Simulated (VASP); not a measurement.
# IrO2 (P4_2/mnm) in VASP: further runs

The runs below take IrO2 through electric field gradients, with PBEsol.

All numbers are computed with VASP 6.6.1; they aren't measurements. Logs are shortened: lines on timing, memory, paths and dates and some standing lists are left out, and cuts for length are marked.

## (1) The cell of the first run

Symmetry: P4_2/mnm, No. 136, tetragonal system. The conventional cell has a = 4.407 Å, b = 4.407 Å, c = 3.082 Å, α = 90.00°, β = 90.00°, γ = 90.00°. Within 2.6 Å of Ir (site symmetry mmm) lie 6 O at 1.94 Å. Within 2.6 Å of O (site symmetry m2m) lie 3 Ir at 1.94 Å and 1 O at 2.36 Å.

## (2) Electric field gradients, PBEsol (9.98 Å³/atom)

INCAR reads:

```
PREC = Accurate
ENCUT = 520
EDIFF = 1E-8
ISMEAR = -1
SIGMA = 0.05
LREAL = False
LASPH = True
NELM = 120
ALGO = Normal
ISIF = 2
LWAVE = False
LCHARG = False
GGA = PS
LEFG = True
NBANDS = 30
GGA_COMPAT = False
```

KPOINTS reads:

```
regular mesh
0
Gamma
  8 8 11
```

POSCAR reads:

```
IrO2
1.0
    4.4071579031      0.0000000000      0.0000000000
    0.0000000000      4.4071579031      0.0000000000
    0.0000000000      0.0000000000      3.0817778980
Ir O
2 4
Direct
    0.0000000000      0.0000000000      0.0000000000
    0.5000000000      0.5000000000      0.5000000000
    0.3110000000      0.3110000000      0.0000000000
    0.1890000000      0.8110000000      0.5000000000
    0.6890000000      0.6890000000      0.0000000000
    0.8110000000      0.1890000000      0.5000000000
```

Potentials or basis: VASP PAW PBE potentials, release 64 (Ir, O).

Command:

```console
$ cat potpaw_PBE.64/Ir/POTCAR potpaw_PBE.64/O/POTCAR > POTCAR
$ mpirun -np 1 vasp_std > vasp.out
```

OUTCAR:

```text
PREC = Accurate
   ENCUT = 520
   EDIFF = 1E-8
   ISMEAR = -1
   LREAL = False
   LASPH = True
   NELM = 120
   ISIF = 2
   GGA = PS

 ion  position               nearest neighbor table
   1  0.000  0.000  0.000-   3 1.94   5 1.94   4 1.94   6 1.94   4 1.94   6 1.94
   2  0.500  0.500  0.500-   4 1.94   6 1.94   5 1.94   3 1.94   3 1.94   5 1.94
   3  0.311  0.311  0.000-   1 1.94   2 1.94   2 1.94
   4  0.189  0.811  0.500-   2 1.94   1 1.94   1 1.94
   5  0.689  0.689  0.000-   1 1.94   2 1.94   2 1.94
   6  0.811  0.189  0.500-   2 1.94   1 1.94   1 1.94

  LATTYP: Found a simple tetragonal cell.
 ALAT       =     4.4071579031
 C/A-ratio  =     0.6992665037

  Lattice vectors:

 A1 = (   4.4071579031,   0.0000000000,   0.0000000000)
 A2 = (   0.0000000000,   4.4071579031,   0.0000000000)
 A3 = (   0.0000000000,   0.0000000000,   3.0817778980)

Analysis of symmetry for initial positions (statically):
=====================================================================
 Subroutine PRICEL returns:
 Original cell was already a primitive cell.

 Routine SETGRP: Setting up the symmetry group for a
 simple tetragonal supercell.

 Subroutine GETGRP returns: Found 16 space group operations
 (whereof  8 operations were pure point group operations)
 out of a pool of 16 trial point group operations.

The static configuration has the point symmetry D_2h.
 The point group associated with its full space group is D_4h.

Analysis of symmetry for dynamics (positions and initial velocities):
=====================================================================
 Subroutine PRICEL returns:
 Original cell was already a primitive cell.

 Routine SETGRP: Setting up the symmetry group for a
 simple tetragonal supercell.

 Subroutine GETGRP returns: Found 16 space group operations
 (whereof  8 operations were pure point group operations)
 out of a pool of 16 trial point group operations.

The dynamic configuration has the point symmetry D_2h.
 The point group associated with its full space group is D_4h.

 Subroutine INISYM returns: Found 16 space group operations
 (whereof  8 operations are pure point group operations),
[... 157 lines left out ...]
 Fermi energy:         7.1267916393

 k-point     1 :       0.0000    0.0000    0.0000
  band No.  band energies     occupation
      1     -14.8823      2.00000
      2     -13.5649      2.00000
      3     -12.1708      2.00000
      4     -12.1708      2.00000
      5      -3.5880      2.00000
      6      -3.3910      2.00000
[... 781 lines left out ...]
     29      17.4306      0.00000
     30      17.4306      0.00000

 [... further k-points ...]

------------------------ aborting loop because EDIFF is reached ----------------------------------------

  FORCE on cell =-STRESS in cart. coord.  units (eV):
  Direction    XX          YY          ZZ          XY          YZ          ZX
  --------------------------------------------------------------------------------------
  -------------------------------------------------------------------------------------
  Total        6.5574993      6.5574993     13.0562848     -0.0000000      0.0000000      0.0000000
  in kB      175.5214814    175.5214814    349.4713993     -0.0000000      0.0000000      0.0000000
  external PRESSURE =     233.5047874 kB  Pullay stress =       0.0000000 kB

 VOLUME and BASIS-vectors are now :
 -----------------------------------------------------------------------------
  energy-cutoff  :      520.00
  volume of cell :       59.86
      direct lattice vectors                 reciprocal lattice vectors
     4.407157903  0.000000000  0.000000000     0.226903601  0.000000000  0.000000000
     0.000000000  4.407157903  0.000000000     0.000000000  0.226903601  0.000000000
     0.000000000  0.000000000  3.081777898     0.000000000  0.000000000  0.324488017

 POSITION                                       TOTAL-FORCE (eV/Angst)
 -----------------------------------------------------------------------------------
      0.00000      0.00000      0.00000         0.000000      0.000000      0.000000
      2.20358      2.20358      1.54089         0.000000      0.000000      0.000000
      1.37063      1.37063      0.00000        -0.609436     -0.609436     -0.000000
      0.83295      3.57421      1.54089         0.609436     -0.609436     -0.000000
      3.03653      3.03653      0.00000         0.609436      0.609436      0.000000
      3.57421      0.83295      1.54089        -0.609436      0.609436      0.000000
 -----------------------------------------------------------------------------------
    total drift:                                0.000000      0.000000     -0.000000

  FREE ENERGIE OF THE ION-ELECTRON SYSTEM (eV)
  ---------------------------------------------------
  free  energy   TOTEN  =       -45.2615767908 eV

  energy  without entropy=      -45.2403544239  energy(sigma->0) =      -45.25096561

 Electric field gradients (V/A^2)
---------------------------------------------------------------------
 ion       V_xx      V_yy      V_zz      V_xy      V_xz      V_yz
---------------------------------------------------------------------
   1     138.995   138.995  -277.990   -77.782     0.000     0.000
   2     138.995   138.995  -277.990    77.782    -0.000    -0.000
   3     -18.193   -18.193    36.386    71.290     0.000    -0.000
   4     -18.193   -18.193    36.386   -71.290     0.000     0.000
   5     -18.193   -18.193    36.386    71.290     0.000    -0.000
   6     -18.193   -18.193    36.386   -71.290    -0.000    -0.000
---------------------------------------------------------------------

 Electric field gradients after diagonalization (V/A^2)
 (convention: |V_zz| > |V_xx| > |V_yy|)
----------------------------------------------------------------------
 ion       V_xx      V_yy      V_zz     asymmetry (V_yy - V_xx)/ V_zz
----------------------------------------------------------------------
   1     216.777    61.213  -277.990       0.560
   2     216.777    61.213  -277.990       0.560
   3      53.097    36.386   -89.483       0.187
   4      53.097    36.386   -89.483       0.187
   5      53.097    36.386   -89.483       0.187
   6      53.097    36.386   -89.483       0.187
----------------------------------------------------------------------

           NMR quadrupolar parameters

 Cq : quadrupolar parameter    Cq=e*Q*V_zz/h
 eta: asymmetry parameters     (V_yy - V_xx)/ V_zz
 Q  : nuclear electric quadrupole moment in mb (millibarn)
----------------------------------------------------------------------
 ion       Cq(MHz)       eta       Q (mb)
----------------------------------------------------------------------
   1      -0.672       0.560       1.000
   2      -0.672       0.560       1.000
   3      -0.216       0.187       1.000
   4      -0.216       0.187       1.000
   5      -0.216       0.187       1.000
   6      -0.216       0.187       1.000
----------------------------------------------------------------------
```

OSZICAR:

```text
N       E                     dE             d eps       ncg     rms          rms(c)
DAV:   1     0.445456929238E+03    0.44546E+03   -0.21152E+04  5408   0.141E+03
DAV:   2    -0.103757896338E+02   -0.45583E+03   -0.43152E+03  5490   0.406E+02
DAV:   3    -0.512117630573E+02   -0.40836E+02   -0.39337E+02  6600   0.135E+02
DAV:   4    -0.523763875124E+02   -0.11646E+01   -0.11594E+01  6456   0.241E+01
DAV:   5    -0.524023382498E+02   -0.25951E-01   -0.25926E-01  6740   0.333E+00    0.574E+01
DAV:   6    -0.457637368164E+02    0.66386E+01   -0.23810E+01  8258   0.497E+01    0.244E+01
DAV:   7    -0.453901809651E+02    0.37356E+00   -0.29671E+00  8270   0.216E+01    0.167E+01
DAV:   8    -0.452655253359E+02    0.12466E+00   -0.31011E-01  8414   0.658E+00    0.866E-01
DAV:   9    -0.452621844798E+02    0.33409E-02   -0.27604E-02  5934   0.108E+00    0.245E-01
DAV:  10    -0.452617223011E+02    0.46218E-03   -0.56769E-03  6458   0.782E-01    0.198E-01
DAV:  11    -0.452615857519E+02    0.13655E-03   -0.46811E-04  8126   0.273E-01    0.694E-02
DAV:  12    -0.452615773661E+02    0.83858E-05   -0.45568E-05  6236   0.499E-02    0.138E-02
DAV:  13    -0.452615770662E+02    0.29982E-06   -0.36980E-06  6212   0.146E-02    0.336E-03
DAV:  14    -0.452615768102E+02    0.25608E-06   -0.30930E-07  6662   0.700E-03    0.172E-03
DAV:  15    -0.452615767809E+02    0.29295E-07   -0.44974E-08  6080   0.157E-03    0.144E-04
DAV:  16    -0.452615767908E+02   -0.99217E-08   -0.25151E-09  3558   0.575E-04
   1 F= -.45261577E+02 E0= -.45250966E+02  d E =-.212224E-01
```

It took 3.9 min on 1 thread of Intel Xeon 8259CL, shared host; peak memory 0.27 GiB.

What came out:

```
Free energy                             : -45.2616 eV
Pressure                                : 23.4 GPa
Largest force                           : 0.862 eV/Å
Band gap on the k mesh                  : zero (bands 21 and 22 overlap by 1.35 eV)
Largest electric field gradient by atom : Ir -278.0; O -89.5 V/Å²
```

Forces on the atoms (eV/Å):
```
Ir   0.000  0.000  0.000
Ir   0.000  0.000  0.000
O   -0.609 -0.609  0.000
O    0.609 -0.609  0.000
O    0.609  0.609  0.000
O   -0.609  0.609  0.000
```

Stress tensor (GPa, compression positive):
```
17.55  0.00  0.00
 0.00 17.55  0.00
 0.00  0.00 34.95
```

Electric field gradients, principal values (V/Å²):
| atom | least | middle | greatest (by size) |
| --- | --- | --- | --- |
| 1 Ir | 61.213 | 216.777 | -277.990 |
| 2 Ir | 61.213 | 216.777 | -277.990 |
| 3 O | 36.386 | 53.097 | -89.483 |
| 4 O | 36.386 | 53.097 | -89.483 |
| 5 O | 36.386 | 53.097 | -89.483 |
| 6 O | 36.386 | 53.097 | -89.483 |

Caveat: the stress differs along the axes, from 18 to 35 GPa; without QUAD_EFG the Cq values of the log hold for a quadrupole moment of 1 mb, not for the nuclei; the PAW data sets were made with another functional, which shifts forces and pressure a little; spin-orbit coupling is left out, which moves the levels of the heavy elements.

## (3) Electric field gradients, PBEsol (9.98 Å³/atom)

INCAR reads:

```
SYSTEM = IrO2
PREC = Accurate ; ENCUT = 520
EDIFF = 1E-8 ; ISMEAR = -1
SIGMA = 0.05 ; LREAL = .FALSE.
LASPH = .TRUE. ; NELM = 120
ALGO = Normal ; ISIF = 2
LWAVE = .FALSE. ; LCHARG = .FALSE.
GGA = PS ; LEFG = .TRUE.
NBANDS = 30 ; GGA_COMPAT = .FALSE.
```

KPOINTS reads:

```
Automatic mesh
0
G
  8 8 11
  0 0 0
```

POSCAR is that of step 2.

Potentials or basis: VASP PAW PBE potentials, release 64 (Ir, O).

Command:

```console
$ cat potpaw_PBE.64/Ir/POTCAR potpaw_PBE.64/O/POTCAR > POTCAR
$ mpirun -np 1 vasp_std > vasp.out
```

OUTCAR:

```text
SYSTEM = IrO2
   PREC = Accurate
   ENCUT = 520
   EDIFF = 1E-8
   ISMEAR = -1
   LREAL = .FALSE.
   LASPH = .TRUE.
   NELM = 120
   ISIF = 2
   GGA = PS

 ion  position               nearest neighbor table
   1  0.000  0.000  0.000-   3 1.94   5 1.94   4 1.94   6 1.94   4 1.94   6 1.94
   2  0.500  0.500  0.500-   4 1.94   6 1.94   5 1.94   3 1.94   3 1.94   5 1.94
   3  0.311  0.311  0.000-   1 1.94   2 1.94   2 1.94
   4  0.189  0.811  0.500-   2 1.94   1 1.94   1 1.94
   5  0.689  0.689  0.000-   1 1.94   2 1.94   2 1.94
   6  0.811  0.189  0.500-   2 1.94   1 1.94   1 1.94

  LATTYP: Found a simple tetragonal cell.
 ALAT       =     4.4071579031
 C/A-ratio  =     0.6992665037

  Lattice vectors:

 A1 = (   4.4071579031,   0.0000000000,   0.0000000000)
 A2 = (   0.0000000000,   4.4071579031,   0.0000000000)
 A3 = (   0.0000000000,   0.0000000000,   3.0817778980)

Analysis of symmetry for initial positions (statically):
=====================================================================
 Subroutine PRICEL returns:
 Original cell was already a primitive cell.
[... 1008 lines left out ...]
 -----------------------------------------------------------------------------------
    total drift:                                0.000000      0.000000     -0.000000

  FREE ENERGIE OF THE ION-ELECTRON SYSTEM (eV)
  ---------------------------------------------------
  free  energy   TOTEN  =       -45.2615767908 eV

  energy  without entropy=      -45.2403544239  energy(sigma->0) =      -45.25096561

 Electric field gradients (V/A^2)
---------------------------------------------------------------------
 ion       V_xx      V_yy      V_zz      V_xy      V_xz      V_yz
---------------------------------------------------------------------
   1     138.995   138.995  -277.990   -77.782     0.000     0.000
   2     138.995   138.995  -277.990    77.782    -0.000    -0.000
   3     -18.193   -18.193    36.386    71.290     0.000    -0.000
   4     -18.193   -18.193    36.386   -71.290     0.000     0.000
   5     -18.193   -18.193    36.386    71.290     0.000    -0.000
   6     -18.193   -18.193    36.386   -71.290    -0.000    -0.000
---------------------------------------------------------------------

 Electric field gradients after diagonalization (V/A^2)
 (convention: |V_zz| > |V_xx| > |V_yy|)
----------------------------------------------------------------------
 ion       V_xx      V_yy      V_zz     asymmetry (V_yy - V_xx)/ V_zz
----------------------------------------------------------------------
   1     216.777    61.213  -277.990       0.560
   2     216.777    61.213  -277.990       0.560
   3      53.097    36.386   -89.483       0.187
   4      53.097    36.386   -89.483       0.187
   5      53.097    36.386   -89.483       0.187
   6      53.097    36.386   -89.483       0.187
----------------------------------------------------------------------

           NMR quadrupolar parameters

 Cq : quadrupolar parameter    Cq=e*Q*V_zz/h
 eta: asymmetry parameters     (V_yy - V_xx)/ V_zz
 Q  : nuclear electric quadrupole moment in mb (millibarn)
----------------------------------------------------------------------
 ion       Cq(MHz)       eta       Q (mb)
----------------------------------------------------------------------
   1      -0.672       0.560       1.000
   2      -0.672       0.560       1.000
   3      -0.216       0.187       1.000
   4      -0.216       0.187       1.000
   5      -0.216       0.187       1.000
   6      -0.216       0.187       1.000
----------------------------------------------------------------------
```

OSZICAR:

```text
N       E                     dE             d eps       ncg     rms          rms(c)
DAV:   1     0.445456929238E+03    0.44546E+03   -0.21152E+04  5408   0.141E+03
DAV:   2    -0.103757896338E+02   -0.45583E+03   -0.43152E+03  5490   0.406E+02
DAV:   3    -0.512117630573E+02   -0.40836E+02   -0.39337E+02  6600   0.135E+02
DAV:   4    -0.523763875124E+02   -0.11646E+01   -0.11594E+01  6456   0.241E+01
DAV:   5    -0.524023382498E+02   -0.25951E-01   -0.25926E-01  6740   0.333E+00    0.574E+01
DAV:   6    -0.457637368164E+02    0.66386E+01   -0.23810E+01  8258   0.497E+01    0.244E+01
DAV:   7    -0.453901809651E+02    0.37356E+00   -0.29671E+00  8270   0.216E+01    0.167E+01
DAV:   8    -0.452655253359E+02    0.12466E+00   -0.31011E-01  8414   0.658E+00    0.866E-01
DAV:   9    -0.452621844798E+02    0.33409E-02   -0.27604E-02  5934   0.108E+00    0.245E-01
DAV:  10    -0.452617223011E+02    0.46218E-03   -0.56769E-03  6458   0.782E-01    0.198E-01
DAV:  11    -0.452615857519E+02    0.13655E-03   -0.46811E-04  8126   0.273E-01    0.694E-02
DAV:  12    -0.452615773661E+02    0.83858E-05   -0.45568E-05  6236   0.499E-02    0.138E-02
DAV:  13    -0.452615770662E+02    0.29982E-06   -0.36980E-06  6212   0.146E-02    0.336E-03
DAV:  14    -0.452615768102E+02    0.25608E-06   -0.30930E-07  6662   0.700E-03    0.172E-03
DAV:  15    -0.452615767809E+02    0.29295E-07   -0.44974E-08  6080   0.157E-03    0.144E-04
DAV:  16    -0.452615767908E+02   -0.99217E-08   -0.25151E-09  3558   0.575E-04
   1 F= -.45261577E+02 E0= -.45250966E+02  d E =-.212224E-01
```

stdout:

```text
POSCAR found type information on POSCAR IrO
 POSCAR found :  2 types and       6 ions
 scaLAPACK will be used
 -----------------------------------------------------------------------------
|                                                                             |
|                                                                             |
|     You enforced a specific xc type in the INCAR file but a different       |
|     I HOPE YOU KNOW WHAT YOU ARE DOING!                                     |
|                                                                             |
 -----------------------------------------------------------------------------

 LDA part: xc-table for (Slater+PW92), standard interpolation
 POSCAR, INCAR and KPOINTS ok, starting setup
 FFT: planning ... GRIDC
 FFT: planning ... GRID_SOFT
 FFT: planning ... GRID
 WAVECAR not read
 entering main loop
ion   1

ion   2

ion   3

ion   4

ion   5

ion   6
```

It took 3.9 min on 1 thread of Intel Xeon 8259CL, shared host; peak memory 0.27 GiB.

Results:

```yaml
Free_energy: -45.2616 eV
Pressure: 23.4 GPa
Largest_force: 0.862 eV/Å
Band_gap_on_the_k_mesh: zero (bands 21 and 22 overlap by 1.35 eV)
Largest_electric_field_gradient_by_atom: Ir -278.0; O -89.5 V/Å²
```

Forces in eV/Å, atoms in the order of the input:
```
Ir   0.000  0.000  0.000
Ir   0.000  0.000  0.000
O   -0.609 -0.609  0.000
O    0.609 -0.609  0.000
O    0.609  0.609  0.000
O   -0.609  0.609  0.000
```

Electric field gradients, principal values (V/Å²):
| atom | least | middle | greatest (by size) |
| --- | --- | --- | --- |
| 1 Ir | 61.213 | 216.777 | -277.990 |
| 2 Ir | 61.213 | 216.777 | -277.990 |
| 3 O | 36.386 | 53.097 | -89.483 |
| 4 O | 36.386 | 53.097 | -89.483 |
| 5 O | 36.386 | 53.097 | -89.483 |
| 6 O | 36.386 | 53.097 | -89.483 |

Caveat: the stress differs along the axes, from 18 to 35 GPa; without QUAD_EFG the Cq values of the log hold for a quadrupole moment of 1 mb, not for the nuclei; the PAW data sets were made with another functional, which shifts forces and pressure a little; spin-orbit coupling is left out, which moves the levels of the heavy elements.

(Part 1 of 2 ends here.)
